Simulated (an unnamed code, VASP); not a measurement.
Two plane-wave programs on Ag

Contents of INCAR:

```
SYSTEM = Ag
PREC = Accurate
ENCUT = 520
EDIFF = 1E-6
ISMEAR = 0
SIGMA = 0.15
LREAL = .False.
LASPH = .True.
NELM = 100
ALGO = Fast
ISIF = 2
LWAVE = .False.
LCHARG = .True.
GGA = PS
LELF = .True.
LVHAR = .True.
NBANDS = 42
```

File KPOINTS:

```
regular mesh
0
Gamma
  18 18 4
  0 0 0
```

Contents of POSCAR:

```
Ag
1.0
    2.0431000000     -2.0431000000      0.0000000000
    2.0431000000      0.0000000000     -2.0431000000
    9.1939500000      7.6616250000      7.6616250000
Ag
6
Direct
    0.6458375000      0.6458375000      0.0833166667
   -0.2291625000     -0.2291625000      0.9166500000
    0.2708375000      0.2708375000      0.2499833333
    0.5208375000      0.5208375000      0.5833166667
   -0.1041625000     -0.1041625000      0.4166500000
    0.1458375000      0.1458375000      0.7499833333
```

Input for the unnamed code:

```yaml
crystal:
  lattice:
    - [2.0431, -2.0431, 0.0]
    - [2.0431, 0.0, -2.0431]
    - [9.19395, 7.661625, 7.661625]
  atoms:
    - { symbol: Ag, position: [0.6458375, 0.6458375, 0.0833166667] }
    - { symbol: Ag, position: [-0.2291625, -0.2291625, 0.91665] }
    - { symbol: Ag, position: [0.2708375, 0.2708375, 0.2499833333] }
    - { symbol: Ag, position: [0.5208375, 0.5208375, 0.5833166667] }
    - { symbol: Ag, position: [-0.1041625, -0.1041625, 0.41665] }
    - { symbol: Ag, position: [0.1458375, 0.1458375, 0.7499833333] }
basis:
  ecutwfc: 420
kpoints:
  mp_grid: { grid: [18, 18, 4] }
hamiltonian:
  xc: pbesol
scf:
  occupations: { method: gaussian, width: 0.15 }
output:
  forces: true
  stress: true
  eigenvalues: true
```

Alike in both runs: task single point; functional PBEsol; k mesh 18 × 18 × 4; occupations gaussian, width 0.15 eV; no spin polarisation.

```csv
,VASP,unnamed code
version,VASP 6.6.1,unnamed code
potentials or method,"VASP PAW PBE potentials, release 64 (Ag)","scalar-relativistic, plane waves, PAW"
plane-wave cutoff (eV),520,420
valence electrons in the cell,66,114
```

```csv
,VASP,unnamed code,unnamed code less VASP
gap on the k mesh at the Fermi level (eV),none,none,-
pressure (GPa),-0.1,0.1,+0.22
"traceless stress, the component that is largest in VASP (GPa)",4.08,4.13,+0.054
rms of the force components (eV/Å),0.777,0.787,+0.0104
```

VASP's potentials were made for PBE, not for PBEsol. Atom by atom the forces differ by 0.010 eV/Å (rms over components). A gap of «none» marks a metal or a gap that the smearing closes. VASP's potentials hold 66 valence electrons a cell and the unnamed code's 114, so a difference there can come from the potentials and not from the codes.

Time and hardware:

- unnamed code: 65 s of wall time on 2 threads of an Arm Neoverse V1, started by `dft run input.yaml --threads 2 --pin off --max-ram 5120MiB --backend cpu --events-out ev --progress --plain --runs-dir out`.

Each run was timed once on a shared host, so it is rough. A run may also have computed things that aren't shown. The unnamed code was a development build.
